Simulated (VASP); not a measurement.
Input of a VASP 6.6.1 run:

Contents of INCAR:

```
ALGO = Normal
DIPOL = 0.5 0.5 0.329
EDIFF = 1E-6
ENCUT = 520
GGA = PE
IDIPOL = 3
ISIF = 2
ISMEAR = 0
ISPIN = 2
IVDW = 12
LASPH = T
LCHARG = F
LDIPOL = T
LMAXMIX = 4
LORBIT = 11
LREAL = F
LWAVE = F
MAGMOM = 0 0 0 0 1
NBANDS = 36
NELM = 150
PREC = Accurate
SIGMA = 0.05
```

KPOINTS

```
k-points
0
Gamma
  7 7 1
```

File POSCAR:

```
Ga2AgAs2
1.0
    4.0137031117      0.0000000000      0.0000000000
    0.0000000000      4.0137031117      0.0000000000
    0.0000000000      0.0000000000     21.6700524369
As Ga Ag
2 2 1
Direct
    0.0000000000      0.5000000000      0.1845865400
    0.5000000000      0.0000000000      0.3212717630
    0.5000000000      0.5000000000      0.2500713074
    0.0000000000      0.0000000000      0.3862497546
    0.5000000000      0.1250000000      0.5016163421
```

Potentials or basis: VASP PAW PBE potentials, release 64 (As, Ga_d, Ag).

Run with:

```bash
$ cat potpaw_PBE.64/As/POTCAR potpaw_PBE.64/Ga_d/POTCAR potpaw_PBE.64/Ag/POTCAR > POTCAR
$ mpirun -np 1 vasp_std > vasp.out
```

Task: What does it give for the largest force?

Result: 0.780 eV/Å.

Task: Predict the net moment.

Result: 0.14 μB per cell.

Task: Predict the dispersion energy per atom.

Result: -0.211 eV.

Task: Predict the site moments.

Result: As +0.05, +0.01; Ga -0.00, +0.00; Ag +0.01 μB.

Forces on the atoms (eV/Å):
```
As   0.000 -0.036  0.169
As   0.000 -0.147 -0.253
Ga   0.000  0.058 -0.081
Ga   0.000  0.201  0.754
Ag   0.000 -0.076 -0.589
```

Run time: the PBE+D3(BJ) single point behind this (5 atoms in its input) took 18 min of wall time on one MPI rank of Intel Xeon 8481C. The host was shared with other jobs, which can slow a run.
